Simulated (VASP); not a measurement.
A run of VASP 6.6.1 is set up as follows.

POSCAR

```
BAs
1.0
   -0.0380339445      2.4016710116      2.4016710116
    2.4016710116     -0.0380339445      2.4016710116
    2.4016710116      2.4016710116     -0.0380339445
B As
1 1
Direct
   -0.0005846621     -0.0005846621     -0.0005846621
    0.2505846621      0.2505846621      0.2505846621
```

INCAR.step1

```
SYSTEM = BAs
PREC = Accurate ; ENCUT = 520
ISMEAR = -1 ; SIGMA = 0.02
LREAL = .FALSE. ; LASPH = .TRUE.
NELM = 150 ; MAGMOM = 0 0 0 0 0 0
LSORBIT = .TRUE. ; GGA_COMPAT = .FALSE.
NBANDS = 20 ; GGA = PE
ALGO = Normal ; EDIFF = 1E-4
LWAVE = .TRUE. ; LCHARG = .FALSE.
```

File INCAR.step2:

```
SYSTEM = BAs
PREC = Accurate ; ENCUT = 520
EDIFF = 1E-6 ; ISMEAR = -1
SIGMA = 0.02 ; LREAL = .FALSE.
LASPH = .TRUE. ; NELM = 150
ALGO = Normal ; ISIF = 2
LWAVE = .FALSE. ; LCHARG = .FALSE.
MAGMOM = 0 0 0 0 0 0 ; LORBIT = 11
LSORBIT = .TRUE. ; GGA_COMPAT = .FALSE.
LORBMOM = .TRUE. ; METAGGA = R2SCAN
LMIXTAU = .TRUE. ; NBANDS = 20
ISTART = 1
```

Contents of KPOINTS:

```
Automatic mesh
0
G
  10 10 10
  0 0 0
```

Potentials or basis: VASP PAW PBE potentials, release 64 (B, As).

The run is started by

```bash
$ cat potpaw_PBE.64/B/POTCAR potpaw_PBE.64/As/POTCAR > POTCAR
$ cp INCAR.step1 INCAR
$ mpirun -np 1 vasp_ncl > vasp.out
$ cp INCAR.step2 INCAR
$ mpirun -np 1 vasp_ncl > vasp.out
```

Q: Predict the net moment.

A: 0.00 μB per cell.

Q: Predict the pressure.

A: -4.4 GPa.

Q: Estimate the largest force.

A: 0.004 eV/Å.

Forces on the atoms (eV/Å):
```
B   -0.002 -0.002 -0.002
As   0.002  0.002  0.002
```

Caveat: the cell differs from its parent crystal (epitaxial 111 strain +2.0%); the cell stands under tension; the PAW data sets were made with another functional, which shifts forces and pressure a little.

Time and hardware: the r2SCAN single point with spin-orbit coupling behind this (2 atoms in its input) took 11 min (wall time) on one MPI rank of Intel Xeon 6975P-C (Granite Rapids). The host was shared, so the time is rough.
